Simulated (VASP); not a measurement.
W2N: single point with PBEsol

The system is W2N.

```
CELL_PARAMETERS angstrom
2.80103 0.00000 0.00000
-1.40052 2.42576 0.00000
0.00000 0.00000 17.48921
ATOMIC_POSITIONS crystal
W 0.00000 0.00000 0.07581
W 0.00000 0.00000 0.92419
W 0.33333 0.66667 0.26206
W 0.66667 0.33333 0.73794
W 0.33333 0.66667 0.41756
W 0.66667 0.33333 0.58244
N 0.00000 0.00000 0.50000
N 0.33333 0.66667 0.15053
N 0.66667 0.33333 0.84947
```

```yaml
Program: VASP 6.6.1
Task: single point
Functional: PBEsol
Potentials_or_basis: VASP PAW PBE potentials, release 64 (W_sv, N)
Cutoff: 600 eV
k_mesh: 15 × 15 × 2
Occupations: gaussian, width 0.1 eV
Spin: no spin polarisation
Dipole_correction: no
Further_INCAR_settings: ALGO = Normal; EDIFF = 1e-06; NBANDS = 60
```

```yaml
Pressure: 1.0 GPa
Largest_force: 0.087 eV/Å
Band_gap_on_the_k_mesh: zero (an odd number of electrons rules out a gap without spin polarisation)
```

Forces on the atoms (eV/Å):
```
W    0.000  0.000 -0.087
W    0.000  0.000  0.087
W    0.000  0.000  0.078
W    0.000  0.000 -0.078
W    0.000  0.000 -0.084
W    0.000  0.000  0.084
N    0.000  0.000  0.000
N    0.000  0.000  0.025
N    0.000  0.000 -0.025
```

Stress tensor (GPa, compression positive):
```
0.90 0.00 0.00
0.00 0.90 0.00
0.00 0.00 1.32
```

Levels at points of the mesh, in eV from the Fermi level:
```csv
k point,band 46,band 47,band 48,band 49,band 50,band 51,band 52,band 53,band 54,band 55
"(0.00, 0.00, 0.00)",-0.98,-0.72,-0.42,-0.42,-0.36,-0.36,0.44,0.44,0.45,0.45
"(0.00, 0.00, 0.50)",-0.87,-0.83,-0.42,-0.42,-0.37,-0.37,0.43,0.43,0.45,0.45
```

It took 21 min on 1 thread of Oxide Virtual Turin-like Processor (shared host), peak memory 0.46 GiB.

Caveat: the PAW data sets were made with another functional, which shifts forces and pressure a little; spin-orbit coupling is left out, which moves the levels of the heavy elements.
